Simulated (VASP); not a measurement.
Crystal: TePtSe.

```
Te Pt Se
1.0
     3.90767    0.00000    0.00000
    -1.95383    3.38414    0.00000
     0.00000    0.00000    5.34241
Te Pt Se
1 1 1
Direct
  0.00000 0.00000 0.25261
  0.33333 0.66667 0.99249
  0.66667 0.33333 0.75490
```

* Program: VASP 6.6.1
* Task: relaxation of cell and atoms
* Functional: PBEsol
* Potentials or basis: VASP PAW PBE potentials, release 64 (Te, Pt, Se)
* Cutoff: 600 eV
* k mesh: 12 × 12 × 8
* Occupations: gaussian, width 0.1 eV
* Spin: no spin polarisation

At the start: pressure -2.4 GPa; volume 23.55 Å³/atom.

Problem. Where does the relaxation end?

Solution. Over 19 steps the energy falls by 19.3 meV/atom and the volume is 21.85 Å³/atom (-7.2 %); space group P3m1 (No. 156, to 0.1 Å) before and after.

The path:
| step | energy change (eV) | largest force (eV/Å) | pressure (GPa) | volume (Å³) |
| --- | --- | --- | --- | --- |
| 1 | 0.0000 | 0.1172 | -2.42 | 70.65 |
| 2 | 0.0058 | 0.6791 | 3.56 | 67.07 |
| 3 | -0.0139 | 0.2910 | 0.13 | 68.98 |
| 4 | -0.0238 | 0.2319 | 0.08 | 68.49 |
| 5 | -0.0408 | 0.4023 | 0.13 | 66.99 |
| 6 | -0.0499 | 0.2373 | -0.43 | 66.78 |
| 7 | -0.0546 | 0.0409 | -1.20 | 66.44 |
| 8 | -0.0564 | 0.1472 | 0.33 | 65.19 |
| 9 | -0.0572 | 0.0857 | -0.20 | 65.62 |
| 10 | -0.0577 | 0.0380 | -0.03 | 65.55 |
| 11 | -0.0578 | 0.0326 | 0.10 | 65.51 |
| 12 | -0.0579 | 0.0195 | -0.05 | 65.58 |
| 13 | -0.0579 | 0.0210 | -0.06 | 65.59 |
| 14 | -0.0579 | 0.0108 | -0.02 | 65.56 |
| 15 | -0.0579 | 0.0064 | 0.00 | 65.55 |
| 16 | -0.0579 | 0.0053 | 0.00 | 65.55 |
| 17 | -0.0579 | 0.0014 | -0.01 | 65.55 |
| 18 | -0.0579 | 0.0012 | -0.02 | 65.56 |
| 19 | -0.0579 | 0.0026 | 0.00 | 65.55 |

Final structure:
```yaml
crystal:
  lattice:
    - [3.91236, 0.00000, 0.00000]
    - [-1.95618, 3.38820, 0.00000]
    - [0.00000, 0.00000, 4.94519]
  atoms:
    - { symbol: Te, position: [0.00000, 0.00000, 0.26920] }
    - { symbol: Pt, position: [0.33333, 0.66667, 0.99058] }
    - { symbol: Se, position: [0.66667, 0.33333, 0.74022] }
```

Caveat: the PAW data sets were made with another functional, which shifts forces and pressure a little.

Time and hardware: the PBEsol cell relaxation behind this (3 atoms in its input) took 23 min of wall time on one MPI rank of Intel Xeon 6975P-C (Granite Rapids). Launch command: `mpirun -np 1 vasp_std > vasp.out`. The host was shared with other jobs.
